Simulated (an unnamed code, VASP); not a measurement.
**HfO2: VASP beside the unnamed code**

```xyz
6
Lattice="-2.9316 2.9316 2.4415 2.9316 -2.9316 2.4415 2.9316 2.9316 -2.4415" Properties=species:S:1:pos:R:3 pbc="T T T"
Hf    2.9316    0.0000    1.2207
Hf    0.0000    2.9316    1.2207
O     2.9316    1.4658    0.0000
O     1.4658    2.9316    0.0000
O     1.4658    0.0000    2.4415
O     0.0000    1.4658    2.4415
```

Alike in both runs: task relaxation of cell and atoms; functional PBE; k mesh 4 × 4 × 4; occupations gaussian, width 0.1 eV; no spin polarisation.

|  | VASP | unnamed code |
| --- | --- | --- |
| version | VASP 6.6.1 | unnamed code |
| potentials or method | VASP PAW PBE potentials, release 64 (Hf_pv, O) | scalar-relativistic, plane waves, PAW |
| plane-wave cutoff (eV) | 600 | 420 |
| valence electrons in the cell | 44 | 76 |

The unnamed code gave:

```
gap on the k mesh at the Fermi level, each at its own relaxed structure (eV)  : 3.50
relaxed volume (Å³/atom)                                                      : 32.16
relaxed length of the cell vector where the two differ most in proportion (Å) : 6.429
```

Which values does VASP return?

gap on the k mesh at the Fermi level, each at its own relaxed structure (eV): 2.90; relaxed volume (Å³/atom): 24.36; relaxed length of the cell vector where the two differ most in proportion (Å): 5.789.

One of these differences is far larger than is usual between the two programs; its cause wasn't traced. VASP's potentials hold 44 valence electrons a cell and the unnamed code's 76, so a difference there can come from the potentials and not from the codes.

Neither program's run includes spin-orbit coupling. Noted on VASP's run: the volume moved by over 15 %.

Time and hardware:

- unnamed code: 55 s of wall time on 1 thread of an Intel Xeon 6975P-C (Granite Rapids), started by `dft run input.yaml --threads 1 --pin off --max-ram 2560MiB --backend cpu --events-out ev --progress --plain --runs-dir out`.

Each run was timed once on a shared host, so it is rough. The unnamed code's time covers its whole relaxation, of 22 steps. The unnamed code was a development build.
